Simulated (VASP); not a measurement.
Input of a VASP 6.6.1 run:

INCAR

```
SYSTEM = Cu
ALGO     = Normal         ! electronic algorithm
EDIFF    = 1E-7           ! SCF threshold, eV
EDIFFG   = -0.005         ! ionic threshold
ENCUT    = 600            ! plane-wave cutoff, eV
GGA      = PE             ! functional
GGA_COMPAT= .FALSE.      
IBRION   = 2              ! ionic algorithm
ISIF     = 3              ! what is computed and relaxed
ISMEAR   = -1             ! smearing method
IVDW     = 12             ! dispersion correction
LASPH    = .TRUE.         ! aspherical terms in the spheres
LCHARG   = .FALSE.        ! write CHGCAR
LREAL    = .FALSE.        ! projectors in reciprocal space
LWAVE    = .FALSE.        ! write WAVECAR
NELM     = 120            ! most SCF steps
NELMIN   = 4            
NSW      = 80             ! ionic steps
PREC     = Accurate       ! precision mode
SIGMA    = 0.05           ! smearing width, eV
```

Contents of KPOINTS:

```
k-points
0
G
  13 13 13
  0 0 0
```

Contents of POSCAR:

```
Cu
1.0
    0.0000000000      1.8075000000      1.8075000000
    1.8075000000      0.0000000000      1.8075000000
    1.8075000000      1.8075000000      0.0000000000
Cu
1
Direct
    0.0000000000      0.0000000000      0.0000000000
```

Potentials or basis: VASP PAW PBE potentials, release 64 (Cu).

Launch:

```console
$ cat potpaw_PBE.64/Cu/POTCAR > POTCAR
$ mpirun -np 1 vasp_std > vasp.out
```

Predict the dispersion energy per atom.

-0.608 eV.

Predict the relaxed cell.

a = 2.522 Å, b = 2.522 Å, c = 2.522 Å, α = 60.00°, β = 60.00°, γ = 60.00°.

Predict the space group after relaxing (to 0.1 Å).

Fm-3m (No. 225).

What does it give for the relaxed volume?

11.34 Å³/atom.

The path:
```tsv
step	energy change (eV)	largest force (eV/Å)	pressure (GPa)	volume (Å³)
1	0.0000	0.0000	-5.97	11.81
2	-0.0057	0.0000	4.21	11.07
3	-0.0091	0.0000	0.01	11.34
```

Time and hardware: the PBE+D3(BJ) cell relaxation behind this needed 17 s of wall time on one MPI rank of Intel Xeon 8259CL. The host was shared, so the time is rough.
